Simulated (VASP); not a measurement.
Here is a VASP 6.6.1 calculation.

INCAR

```
PREC = Accurate
ENCUT = 690
EDIFF = 1E-6
ISMEAR = -1
SIGMA = 0.05
LREAL = F
LASPH = T
NELM = 200
ALGO = Normal
ISIF = 2
LWAVE = F
LCHARG = F
ISPIN = 2
MAGMOM = 2.5 2.5 2.5 2.5 0 0 0 0
LORBIT = 11
NUPDOWN = 10.0
LMAXMIX = 4
GGA = PS
NBANDS = 56
GGA_COMPAT = F
```

The input KPOINTS:

```
regular mesh
0
Gamma
  5 5 5
```

Contents of POSCAR:

```
CoSi
1.0
    4.4380000000      0.0000000000      0.0000000000
    0.0000000000      4.4380000000      0.0000000000
    0.0000000000      0.0000000000      4.4380000000
Co Si
4 4
Direct
    0.8600000000      0.6400000000      0.3600000000
    0.6400000000      0.3600000000      0.8600000000
    0.3600000000      0.8600000000      0.6400000000
    0.1400000000      0.1400000000      0.1400000000
    0.1570000000      0.3430000000      0.6570000000
    0.3430000000      0.6570000000      0.1570000000
    0.6570000000      0.1570000000      0.3430000000
    0.8430000000      0.8430000000      0.8430000000
```

Potentials or basis: VASP PAW PBE potentials, release 64 (Co_sv, Si).

The run is started by

```console
$ cat potpaw_PBE.64/Co_sv/POTCAR potpaw_PBE.64/Si/POTCAR > POTCAR
$ mpirun -np 1 vasp_std > vasp.out
```

**Question.** Predict the pressure.

**Answer.** 27.1 GPa.

**Question.** What does it give for the largest force?

**Answer.** 0.678 eV/Å.

Forces in eV/Å, atoms in the order of the input:
```
Co  -0.185  0.185 -0.185
Co   0.185 -0.185 -0.185
Co  -0.185 -0.185  0.185
Co   0.185  0.185  0.185
Si  -0.391  0.391 -0.391
Si   0.391 -0.391 -0.391
Si  -0.391 -0.391  0.391
Si   0.391  0.391  0.391
```

Caveat: the cell stands under pressure; the PAW data sets were made with another functional, which shifts forces and pressure a little; the total moment is fixed, so each spin has its own Fermi level and the state may be an excited one.

Cost: the PBEsol single point behind this (8 atoms in its input) took 3.3 min on one MPI rank of AMD EPYC 7R43 (Zen 3). The host was shared with other jobs.
